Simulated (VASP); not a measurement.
Input of a VASP 6.6.1 run:

The input INCAR:

```
PREC = Accurate
ENCUT = 520
EDIFF = 1E-6
ISMEAR = -1
SIGMA = 0.15
LREAL = Auto
LASPH = True
NELM = 80
ALGO = Normal
ISIF = 2
LWAVE = False
LCHARG = False
GGA = PE
NBANDS = 68
```

The input KPOINTS:

```
regular mesh
0
Gamma
  2 2 2
```

The input POSCAR:

```
Al30Si
1.0
    8.1000000000      0.0000000000      0.0000000000
    0.0000000000      8.1000000000      0.0000000000
    0.0000000000      0.0000000000      8.1000000000
Al Si
30 1
Direct
    0.4953069136     -0.0000071605      0.0051774074
    0.7491207407      0.2495472840      0.0013029630
    0.7426359259     -0.0000279012      0.2584406173
    0.0005532099     -0.0000122222      0.0013146914
    0.2487511111      0.2516064198      0.0002603704
    0.5023374074      0.5000050617     -0.0073024691
    0.7491191358      0.7504297531      0.0013227160
    0.5012408642      0.2624359259      0.2459092593
    0.7536769136      0.4999938272      0.2511144444
    0.7454600000      0.2498387654      0.5042672840
    0.7463451852     -0.0000211111      0.7495674074
   -0.0014828395      0.4999708642      0.0011612346
    0.2487229630      0.7483693827      0.0002866667
   -0.0013091358      0.2485032099      0.2509908642
    0.2488841975      0.4999966667      0.2521297531
    0.5012519753      0.7375481481      0.2459562963
   -0.0025590123     -0.0000092593      0.5009665432
    0.2494658025      0.2515524691      0.4991729630
    0.5000477778      0.5000023457      0.5024867901
    0.7454966667      0.7500853086      0.5042897531
    0.2564106173     -0.0000316049      0.7459920988
    0.5022295062      0.2471735802      0.7477009877
    0.7505244444      0.4999818519      0.7517193827
   -0.0012986420      0.7514760494      0.2509891358
   -0.0027709877      0.5000055556      0.5032290123
    0.2495154321      0.7484646914      0.4991865432
    0.0006230864      0.2519612346      0.7501091358
    0.2497493827      0.4999808642      0.7501904938
    0.5022403704      0.7527525926      0.7477523457
    0.0006322222      0.7480067901      0.7501119753
    0.4506206173      0.0000549383      0.4305864198
```

Potentials or basis: VASP PAW PBE potentials, release 64 (Al, Si).

Command:

```sh
$ cat potpaw_PBE.64/Al/POTCAR potpaw_PBE.64/Si/POTCAR > POTCAR
$ mpirun -np 1 vasp_std > vasp.out
```

Q: What does it give for the largest force?

A: 0.532 eV/Å.

Q: Predict the band gap on the k mesh.

A: Zero (bands 47 and 48 overlap by 0.89 eV).

Q: Predict the pressure.

A: -1.0 GPa.

Forces in eV/Å, atoms in the order of the input:
```
Al   0.033  0.000 -0.076
Al  -0.013 -0.001 -0.014
Al   0.026  0.000 -0.045
Al  -0.010  0.000 -0.023
Al   0.005 -0.010 -0.020
Al  -0.001 -0.001  0.000
Al  -0.012  0.001 -0.014
Al  -0.035 -0.075  0.008
Al  -0.039 -0.001 -0.002
Al  -0.024 -0.024 -0.012
Al  -0.016 -0.001 -0.021
Al  -0.005  0.000  0.001
Al   0.005  0.011 -0.020
Al  -0.018  0.000  0.003
Al   0.002  0.000 -0.005
Al  -0.035  0.076  0.008
Al  -0.023  0.000  0.012
Al  -0.011 -0.004 -0.020
Al   0.003 -0.001 -0.008
Al  -0.024  0.025 -0.011
Al  -0.010  0.001 -0.031
Al  -0.004 -0.005 -0.033
Al  -0.013 -0.001 -0.017
Al  -0.018  0.000  0.003
Al  -0.025 -0.001 -0.008
Al  -0.011  0.004 -0.020
Al  -0.012 -0.006 -0.012
Al   0.005  0.000 -0.020
Al  -0.003  0.006 -0.034
Al  -0.011  0.007 -0.011
Si   0.295 -0.001  0.443
```

Caveat: the k points lie up to 0.39 Å⁻¹ apart, too coarse for converged energies and pressures of a metal.

Timing: the PBE single point behind this (31 atoms in its input) took 5.6 min of wall time on one MPI rank of Intel Xeon 8481C. The host was shared with other jobs, which can slow a run.
